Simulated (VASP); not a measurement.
A run of VASP 6.6.1:

The input INCAR:

```
SYSTEM = Al4BSbP2
  PREC = Accurate
  ENCUT = 500
  EDIFF = 1E-6
  ISMEAR = 0
  SIGMA = 0.2
  LREAL = .FALSE.
  LASPH = .TRUE.
  NELM = 120
  ALGO = Normal
  ISIF = 2
  LWAVE = .FALSE.
  LCHARG = .TRUE.
  GGA = PE
  LELF = .TRUE.
  LVHAR = .TRUE.
  NBANDS = 25
  GGA_COMPAT = .FALSE.
```

Contents of KPOINTS:

```
Automatic mesh
0
G
  3 3 3
  0 0 0
```

The input POSCAR:

```
Al4BSbP2
1.0
    6.5373095942      0.0000000000      0.0000000000
    0.0000000000      6.5373095942      0.0000000000
    0.0000000000      0.0000000000      4.2030419044
Al B Sb P
4 1 1 2
Direct
    0.2987916147      0.0000000000      0.9996235001
    0.7012083853      0.0000000000      0.9996235001
    0.0000000000      0.7012083853      0.0003764999
    0.0000000000      0.2987916147      0.0003764999
    0.5000000000      0.5000000000      0.0000000000
    0.0000000000      0.0000000000      0.5000000000
    0.0000000000      0.5000000000      0.5003798173
    0.5000000000      0.0000000000      0.4996201827
```

Potentials or basis: VASP PAW PBE potentials, release 64 (Al, B, Sb, P).

Launch:

```sh
$ cat potpaw_PBE.64/Al/POTCAR potpaw_PBE.64/B/POTCAR potpaw_PBE.64/Sb/POTCAR potpaw_PBE.64/P/POTCAR > POTCAR
$ mpirun -np 1 vasp_std > vasp.out
```

Hardware: 1 thread of Intel Xeon 8481C, with other jobs on the host.

Task: Estimate the wall time of this run.

Result: Run time: 30 s on 1 thread of Intel Xeon 8481C (shared host), peak memory 0.26 GiB. Counts: scf iterations 15, k points 6.
